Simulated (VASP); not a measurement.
# SiGe (R-3m) in VASP: further runs

The runs below take SiGe through single point, with PBE, LDA.

All numbers are computed with VASP 6.6.1; they aren't measurements. Logs are shortened: lines on timing, memory, paths and dates and some standing lists are left out, and cuts for length are marked.

**1. The cell of the first run**

It takes space group R-3m (No. 166, trigonal). The conventional cell has a = 3.924 Å, b = 3.924 Å, c = 19.201 Å, α = 90.00°, β = 90.00°, γ = 120.00°. Si (site symmetry 3m) has 1 Si at 2.35 Å and 3 Ge at 2.40 Å within 3.1 Å. Ge (site symmetry 3m) has 3 Si at 2.40 Å and 1 Ge at 2.46 Å within 3.2 Å.

**2. Single point, PBE**

Contents of INCAR:

```
SYSTEM = SiGe
PREC = Accurate
ENCUT = 500
EDIFF = 1E-6
ISMEAR = 0
SIGMA = 0.01
LREAL = .False.
LASPH = .True.
NELM = 120
ALGO = Normal
ISIF = 2
LWAVE = .False.
LCHARG = .False.
GGA = PE
NBANDS = 26
GGA_COMPAT = .False.
```

Contents of KPOINTS:

```
regular mesh
0
Gamma
  4 4 4
  0 0 0
```

Contents of POSCAR:

```
SiGe
1.0
    1.9620006646      1.1327616119      6.4003358302
   -1.9620006646      1.1327616119      6.4003358302
    0.0000000000     -2.2655232237      6.4003358302
Si Ge
2 2
Direct
    0.4388308754      0.4388308754      0.4388308754
    0.5611691246      0.5611691246      0.5611691246
    0.9359736030      0.9359736030      0.9359736030
    0.0640263970      0.0640263970      0.0640263970
```

Potentials or basis: VASP PAW PBE potentials, release 64 (Si, Ge_d).

Run with:

```console
> cat potpaw_PBE.64/Si/POTCAR potpaw_PBE.64/Ge_d/POTCAR > POTCAR
> mpirun -np 1 vasp_std > vasp.out
```

OUTCAR:

```text
SYSTEM = SiGe
   PREC = Accurate
   ENCUT = 500
   EDIFF = 1E-6
   ISMEAR = 0
   LREAL = .False.
   LASPH = .True.
   NELM = 120
   ISIF = 2
   GGA = PE

 ion  position               nearest neighbor table
   1  0.439  0.439  0.439-   2 2.35   4 2.40   4 2.40   4 2.40
   2  0.561  0.561  0.561-   1 2.35   3 2.40   3 2.40   3 2.40
   3  0.936  0.936  0.936-   2 2.40   2 2.40   2 2.40   4 2.46
   4  0.064  0.064  0.064-   1 2.40   1 2.40   1 2.40   3 2.46

  LATTYP: Found a trigonal (rhomboedric) cell.
 ALAT       =     6.7894693619
 COS(alpha) =     0.8329845568

  Lattice vectors:

 A1 = (   1.9620006646,   1.1327616119,   6.4003358302)
 A2 = (  -1.9620006646,   1.1327616119,   6.4003358302)
 A3 = (   0.0000000000,  -2.2655232237,   6.4003358302)

Analysis of symmetry for initial positions (statically):
=====================================================================
 Subroutine PRICEL returns:
 Original cell was already a primitive cell.

 Routine SETGRP: Setting up the symmetry group for a
 trigonal (rhombohedral) supercell.

 Subroutine GETGRP returns: Found 12 space group operations
 (whereof 12 operations were pure point group operations)
 out of a pool of 12 trial point group operations.

The static configuration has the point symmetry D_3d.

Analysis of symmetry for dynamics (positions and initial velocities):
=====================================================================
 Subroutine PRICEL returns:
 Original cell was already a primitive cell.

 Routine SETGRP: Setting up the symmetry group for a
 trigonal (rhombohedral) supercell.

 Subroutine GETGRP returns: Found 12 space group operations
 (whereof 12 operations were pure point group operations)
 out of a pool of 12 trial point group operations.

The dynamic configuration has the point symmetry D_3d.

 Subroutine INISYM returns: Found 12 space group operations
 (whereof 12 operations are pure point group operations),
 and found     1 'primitive' translations

----------------------------------------------------------------------------------------

                                     Primitive cell

  volume of cell :      85.3477

  direct lattice vectors                    reciprocal lattice vectors
     1.962000665  1.132761612  6.400335830     0.254841912  0.147133046  0.052080600
    -1.962000665  1.132761612  6.400335830    -0.254841912  0.147133046  0.052080600
     0.000000000 -2.265523224  6.400335830     0.000000000 -0.294266093  0.052080600

  length of vectors
     6.789469362  6.789469362  6.789469362     0.298839292  0.298839292  0.298839292

  position of ions in fractional coordinates (direct lattice)
     0.438830875  0.438830875  0.438830875
     0.561169125  0.561169125  0.561169125
     0.935973603  0.935973603  0.935973603
     0.064026397  0.064026397  0.064026397

  ion indices of the primitive-cell ions
   primitive index   ion index
                 1           1
                 2           2
                 3           3
                 4           4

----------------------------------------------------------------------------------------

 KPOINTS: regular mesh

Automatic generation of k-mesh.
 Grid dimensions read from file:
 generate k-points for:    4    4    4

 Generating k-lattice:

  Cartesian coordinates                     Fractional coordinates (reciprocal lattice)
     0.063710478  0.036783262  0.013020150     0.250000000  0.000000000 -0.000000000
    -0.063710478  0.036783262  0.013020150     0.000000000  0.250000000 -0.000000000
     0.000000000 -0.073566523  0.013020150    -0.000000000 -0.000000000  0.250000000

  Length of vectors
     0.074709823  0.074709823  0.074709823

  Shift w.r.t. Gamma in fractional coordinates (k-lattice)
     0.000000000  0.000000000  0.000000000

 Subroutine IBZKPT returns following result:
 ===========================================

 Found     13 irreducible k-points:

 Following reciprocal coordinates:
            Coordinates               Weight
  0.000000  0.000000  0.000000      1.000000
  0.250000  0.000000  0.000000      6.000000
  0.500000  0.000000  0.000000      3.000000
  0.250000  0.250000  0.000000      6.000000
  0.500000  0.250000 -0.000000     12.000000
 -0.250000  0.250000  0.000000      6.000000
  0.500000  0.500000  0.000000      3.000000
  0.250000  0.250000  0.250000      2.000000
  0.500000  0.250000  0.250000      6.000000
 -0.250000  0.250000  0.250000      6.000000
  0.500000  0.500000  0.250000      6.000000
 -0.250000  0.500000  0.250000      6.000000
  0.500000  0.500000  0.500000      1.000000
   k-points           NKPTS =     13   k-points in BZ     NKDIM =     13   number of bands    NBANDS=     26
   number of dos      NEDOS =    301   number of ions     NIONS =      4
   total plane-waves  NPLWV = 125000
   dimension x,y,z NGX =    50 NGY =   50 NGZ =   50
   dimension x,y,z NGXF=   100 NGYF=  100 NGZF=  100
   ions per type =               2   2
   NGX,Y,Z   is equivalent  to a cutoff of  12.24, 12.24, 12.24 a.u.
   NGXF,Y,Z  is equivalent  to a cutoff of  24.49, 24.49, 24.49 a.u.
 SYSTEM =  SiGe
   PREC   = accura    normal or accurate (medium, high low for compatibility)
   ISTART =      0    job   : 0-new  1-cont  2-samecut
   ICHARG =      2    charge: 1-file 2-atom 10-const
   ISPIN  =      1    spin polarized calculation?
   LNONCOLLINEAR =      F non collinear calculations
   LSORBIT =      F    spin-orbit coupling
   LASPH  =      T    aspherical Exc in radial PAW
   ENCUT  =  500.0 eV  36.75 Ry    6.06 a.u.  12.38 12.38 12.38*2*pi/ulx,y,z
   NELM   =    120;   NELMIN=  2; NELMDL= -5     # of ELM steps
   EDIFF  = 0.1E-05   stopping-criterion for ELM
   LREAL  =      F    real-space projection
   EDIFFG = 0.1E-04   stopping-criterion for IOM
   NSW    =      0    number of steps for IOM
   IBRION =     -1    ionic relax: 0-MD 1-quasi-New 2-CG
   NFREE  =      0    steps in history (QN), initial steepest desc. (CG)
   ISIF   =      2    stress and relaxation
   ISYM   =      2    0-nonsym 1-usesym 2-fastsym
   POTIM  = 0.5000    time-step for ionic-motion
   TEBEG  =    0.0;   TEEND  =   0.0 temperature during run
   PSTRESS=    0.0 pullay stress
   NELECT =      36.0000    total number of electrons
   NUPDOWN=      -1.0000    fix difference up-down
   EMIN   =  10.00;   EMAX   =-10.00  energy-range for DOS
   EFERMI =   0.00;   METHOD = LEGACY
   ISMEAR =     0;   SIGMA  =   0.01  broadening in eV -4-tet -1-fermi 0-gaus
   EFERMI_NEDOS =   21; number of points for ismear=-14 and -15
   IALGO  =     38    algorithm
   IMIX   =      4    mixing-type and parameters
     AMIX     =   0.40;   BMIX     =  1.00
     AMIX_MAG =   1.60;   BMIX_MAG =  1.00
  volume/ion in A,a.u.               =      21.34       143.99
  Fermi-wavevector in a.u.,A,eV,Ry     =   1.227755  2.320121 20.509187  1.507383
  Thomas-Fermi vector in A             =   2.362707
   LORBIT       =      0    0 simple, 1 ext, 2 COOP (PROOUT), +10 PAW based schemes
   GGA     = PE    functional components
   LHFCALC =     F    Hartree Fock is set to
   AEXX    =    0.0000 exact exchange contribution
   IVDW    =     0    specifies the selected vdW correction
   LEPSILON=     F    determine dielectric tensor
   LRPA    =     F    only Hartree local field effects (RPA)
 non-spin polarized calculation
 Gauss-broadening in eV      SIGMA  =   0.01
  energy-cutoff  :      500.00
  volume of cell :       85.35
 maximum number of plane-waves:      2178
 NGX is ok and might be reduce to    50
   NGX = 25   NGY = 25   NGZ = 25

 number of electron      36.0000002 magnetization

 Free energy of the ion-electron system (eV)
  ---------------------------------------------------
  ext. energy  EPLUGINS =         0.00000000
  ---------------------------------------------------
  free energy    TOTEN  =       -19.58138488 eV

  energy without entropy =      -19.58138488  energy(sigma->0) =      -19.58138488

 E-fermi :   5.4483     XC(G=0):  -9.6715

 val. band max:        5.3809726022   @ k =   0.0000   0.0000   0.0000
 cond. band min:       5.7966342426   @ k =   0.5000   0.5000   0.0000
 fundamental gap:      0.4156616404
 Fermi energy:         5.4482598469

 k-point     1 :       0.0000    0.0000    0.0000
  band No.  band energies     occupation
      1     -19.1117      2.00000
      2     -19.0197      2.00000
      3     -19.0197      2.00000
      4     -18.9767      2.00000
      5     -18.9767      2.00000
      6     -18.9608      2.00000
[... 18 lines left out ...]
     25       8.9253      0.00000
     26      12.5554      0.00000

 k-point     2 :       0.2500    0.0000    0.0000
  band No.  band energies     occupation
      1     -19.1095      2.00000
      2     -19.0223      2.00000
      3     -19.0199      2.00000
      4     -18.9777      2.00000
      5     -18.9723      2.00000
      6     -18.9614      2.00000
[... 18 lines left out ...]
     25      10.9639      0.00000
     26      12.2074      0.00000

 k-point     3 :       0.5000    0.0000    0.0000
  band No.  band energies     occupation
      1     -19.1072      2.00000
      2     -19.0250      2.00000
      3     -19.0202      2.00000
      4     -18.9786      2.00000
      5     -18.9680      2.00000
      6     -18.9622      2.00000
[... 18 lines left out ...]
     25      11.0148      0.00000
     26      12.0062      0.00000

 k-point     4 :       0.2500    0.2500    0.0000
  band No.  band energies     occupation
      1     -19.1094      2.00000
      2     -19.0220      2.00000
      3     -19.0203      2.00000
      4     -18.9779      2.00000
      5     -18.9723      2.00000
      6     -18.9614      2.00000
[... 18 lines left out ...]
     25      11.4267      0.00000
     26      11.5605      0.00000
[... 177 lines left out ...]
      1     -19.1092      2.00000
      2     -19.0220      2.00000
      3     -19.0203      2.00000
      4     -18.9780      2.00000
      5     -18.9724      2.00000
      6     -18.9613      2.00000
[... 18 lines left out ...]
     25      11.4547      0.00000
     26      11.6994      0.00000

 k-point    12 :      -0.2500    0.5000    0.2500
  band No.  band energies     occupation
      1     -19.1070      2.00000
      2     -19.0233      2.00000
      3     -19.0218      2.00000
      4     -18.9764      2.00000
      5     -18.9709      2.00000
      6     -18.9592      2.00000
[... 18 lines left out ...]
     25      11.3440      0.00000
     26      11.6039      0.00000

 k-point    13 :       0.5000    0.5000    0.5000
  band No.  band energies     occupation
      1     -19.1114      2.00000
      2     -19.0199      2.00000
      3     -19.0199      2.00000
      4     -18.9769      2.00000
      5     -18.9769      2.00000
      6     -18.9608      2.00000
[... 18 lines left out ...]
     25      11.0647      0.00000
     26      12.0274      0.00000

------------------------ aborting loop because EDIFF is reached ----------------------------------------

  FORCE on cell =-STRESS in cart. coord.  units (eV):
  Direction    XX          YY          ZZ          XY          YZ          ZX
  --------------------------------------------------------------------------------------
  -------------------------------------------------------------------------------------
  Total        1.4988299      1.4988299      0.6708088      0.0000000      0.0000000      0.0000000
  in kB       28.1365760     28.1365760     12.5926641      0.0000000      0.0000000      0.0000000
  external PRESSURE =      22.9552721 kB  Pullay stress =       0.0000000 kB

 VOLUME and BASIS-vectors are now :
 -----------------------------------------------------------------------------
  energy-cutoff  :      500.00
  volume of cell :       85.35
      direct lattice vectors                 reciprocal lattice vectors
     1.962000665  1.132761612  6.400335830     0.254841912  0.147133046  0.052080600
    -1.962000665  1.132761612  6.400335830    -0.254841912  0.147133046  0.052080600
     0.000000000 -2.265523224  6.400335830     0.000000000 -0.294266093  0.052080600

 POSITION                                       TOTAL-FORCE (eV/Angst)
 -----------------------------------------------------------------------------------
      0.00000      0.00000      8.42599         0.000000      0.000000      0.064332
      0.00000      0.00000     10.77501         0.000000     -0.000000     -0.064332
      0.00000      0.00000     17.97164         0.000000     -0.000000     -0.081579
      0.00000      0.00000      1.22937         0.000000      0.000000      0.081579
 -----------------------------------------------------------------------------------
    total drift:                               -0.000000     -0.000000     -0.000000

  FREE ENERGIE OF THE ION-ELECTRON SYSTEM (eV)
  ---------------------------------------------------
  free  energy   TOTEN  =       -19.5813848812 eV

  energy  without entropy=      -19.5813848812  energy(sigma->0) =      -19.58138488
```

Run time: 52 s. Hardware: 1 thread of Intel Xeon 8481C, shared host; peak memory 0.34 GiB.

Results:

```yaml
Free_energy: -19.5814 eV
Pressure: 2.3 GPa
Largest_force: 0.082 eV/Å
Band_gap_on_the_k_mesh: 0.42 eV (least direct gap 0.92 eV)
```

Forces on the atoms (eV/Å):
```
Si   0.000  0.000  0.064
Si   0.000  0.000 -0.064
Ge   0.000  0.000 -0.082
Ge   0.000  0.000  0.082
```

Caveat: the k points lie up to 0.47 Å⁻¹ apart; semilocal functionals underestimate gaps, and a narrow one can read as zero. A k mesh can miss the band edges.

**3. Single point, PBE**

INCAR is that of step 2.

Contents of KPOINTS:

```
Automatic mesh
0
Gamma
  6 6 6
  0 0 0
```

POSCAR is that of step 2.

Potentials or basis: VASP PAW PBE potentials, release 64 (Si, Ge_d).

Run with:

```console
> cat potpaw_PBE.64/Si/POTCAR potpaw_PBE.64/Ge_d/POTCAR > POTCAR
> mpirun -np 1 vasp_std > vasp.out
```

Wall time 2 min (1 thread of Intel Xeon 8481C, shared host); peak memory 0.37 GiB.

It converged, with:

* Free energy: -19.7672 eV
* Pressure: 2.2 GPa
* Largest force: 0.062 eV/Å
* Band gap on the k mesh: 0.42 eV (least direct gap 0.93 eV)

Forces on the atoms (eV/Å):
```
Si   0.000  0.000  0.062
Si   0.000  0.000 -0.062
Ge   0.000  0.000 -0.061
Ge   0.000  0.000  0.061
```

Stress tensor (GPa, compression positive):
```
2.24 0.00 0.00
0.00 2.24 0.00
0.00 0.00 1.97
```

Levels at points of the mesh, in eV from the valence-band top:
```
           k point  band 14  band 15  band 16  band 17  band 18  band 19  band 20  band 21  band 22  band 23
(0.00, 0.00, 0.00)    -1.30    -1.30    -0.04     0.00     0.00     0.93     1.66     2.54     2.54     2.54
(0.50, 0.00, 0.00)    -6.52    -3.65    -3.57    -2.34    -2.26     1.48     1.54     4.44     4.52     5.41
(0.50, 0.50, 0.00)    -7.14    -2.97    -2.96    -1.30    -1.28     0.42     0.78     1.27     3.53     3.56
(0.50, 0.50, 0.50)    -3.95    -0.83    -0.83    -0.82    -0.82     1.34     1.40     3.49     3.49     3.63
```

Caveat: semilocal functionals underestimate gaps, and a narrow one can read as zero. A k mesh can miss the band edges.

**4. Single point, LDA**

Contents of INCAR:

```
SYSTEM = SiGe
PREC = Accurate
ENCUT = 500
EDIFF = 1E-6
ISMEAR = 0
SIGMA = 0.01
LREAL = .FALSE.
LASPH = .TRUE.
NELM = 120
ALGO = Normal
ISIF = 2
LWAVE = .FALSE.
LCHARG = .FALSE.
NBANDS = 26
GGA_COMPAT = .FALSE.
```

Contents of KPOINTS:

```
Automatic mesh
0
G
  4 4 4
  0 0 0
```

POSCAR is that of step 3.

Potentials or basis: VASP PAW LDA potentials, release 64 (Si, Ge_d).

Run with:

```console
> cat potpaw_LDA.64/Si/POTCAR potpaw_LDA.64/Ge_d/POTCAR > POTCAR
> mpirun -np 1 vasp_std > vasp.out
```

It took 53 s on 1 thread of Intel Xeon 8481C, shared host; peak memory 0.26 GiB.

It converged, with:

* Free energy: -22.0414 eV
* Pressure: -1.9 GPa
* Largest force: 0.036 eV/Å
* Band gap on the k mesh: 0.30 eV (least direct gap 0.82 eV)

Forces in eV/Å, atoms in the order of the input:
```
Si   0.000  0.000 -0.011
Si   0.000  0.000  0.011
Ge   0.000  0.000 -0.036
Ge   0.000  0.000  0.036
```

Stress tensor (GPa, compression positive):
```
-1.38  0.00  0.00
 0.00 -1.38  0.00
 0.00  0.00 -2.98
```

Levels at points of the mesh, in eV from the valence-band top:
| k point | band 16 | band 17 | band 18 | band 19 | band 20 | band 21 |
| --- | --- | --- | --- | --- | --- | --- |
| (0.00, 0.00, 0.00) | -0.06 | 0.00 | 0.00 | 0.82 | 1.50 | 2.50 |
| (0.50, 0.00, 0.00) | -3.61 | -2.34 | -2.27 | 1.38 | 1.44 | 4.36 |
| (0.50, 0.50, 0.00) | -2.96 | -1.30 | -1.29 | 0.30 | 0.67 | 1.16 |
| (0.50, 0.50, 0.50) | -0.83 | -0.82 | -0.82 | 1.21 | 1.29 | 3.44 |

Caveat: the k points lie up to 0.47 Å⁻¹ apart; semilocal functionals underestimate gaps, and a narrow one can read as zero.

**5. Overview**

| level | potentials or basis | k mesh | gap on the mesh (eV) | pressure (GPa) | largest force (eV/Å) |
| --- | --- | --- | --- | --- | --- |
| PBE | VASP PAW PBE potentials, release 64 (Si, Ge_d) | 4 × 4 × 4 | 0.42 | 2.3 | 0.08 |
| PBE | VASP PAW PBE potentials, release 64 (Si, Ge_d) | 6 × 6 × 6 | 0.42 | 2.2 | 0.06 |
| LDA | VASP PAW LDA potentials, release 64 (Si, Ge_d) | 4 × 4 × 4 | 0.30 | -1.9 | 0.04 |

Alike in all rows: task single point; no spin polarisation; cell as given; cutoff (eV) 500; smearing gaussian 0.01 eV.

Caveats: some runs use coarse meshes; semilocal functionals underestimate gaps, and a narrow one can read as zero.

Total energies depend on the potentials used, so only differences within one code and one set of settings carry meaning.
